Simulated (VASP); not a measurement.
A run of VASP 6.6.1:

Contents of INCAR:

```
SYSTEM = Mg6O5
ALGO = Normal ; EDIFF = 1E-6
ENCUT = 620 ; GGA = PS
GGA_COMPAT = .False. ; ISIF = 2
ISMEAR = 0 ; LASPH = .True.
LCHARG = .False. ; LREAL = .False.
LWAVE = .False. ; NBANDS = 56
NELM = 120 ; PREC = Accurate
SIGMA = 0.05
```

KPOINTS

```
k-points
0
Gamma
  4 4 4
  0 0 0
```

The input POSCAR:

```
Mg6O5
1.0
    5.5908553621      0.0000000000      0.0000000000
    0.0000000000      5.5908553621      0.0000000000
    0.0000000000      0.0000000000      5.5908553621
Mg O
6 5
Direct
    0.2500000000      0.0000000000      0.5000000000
    0.0000000000      0.5000000000      0.2500000000
    0.5000000000      0.7500000000      0.0000000000
    0.7500000000      0.0000000000      0.5000000000
    0.0000000000      0.5000000000      0.7500000000
    0.5000000000      0.2500000000      0.0000000000
    0.5000000000      0.0000000000      0.2500000000
    0.0000000000      0.7500000000      0.5000000000
    0.7500000000      0.3747955447      0.0000000000
    0.5000000000      0.0000000000      0.7500000000
    0.0000000000      0.2500000000      0.5000000000
```

Potentials or basis: VASP PAW PBE potentials, release 64 (Mg_sv, O).

Command:

```console
$ cat potpaw_PBE.64/Mg_sv/POTCAR potpaw_PBE.64/O/POTCAR > POTCAR
$ mpirun -np 1 vasp_std > vasp.out
```

Hardware: 1 thread of AMD EPYC 9R45 96-Core Processor (Zen 5) (shared host).

**Question.** Estimate the wall time of this run.

**Answer.** It took 3.7 min on 1 thread of AMD EPYC 9R45 96-Core Processor (Zen 5), with other jobs on the host, peak memory 0.44 GiB. Counts: scf iterations 16, k points 30.
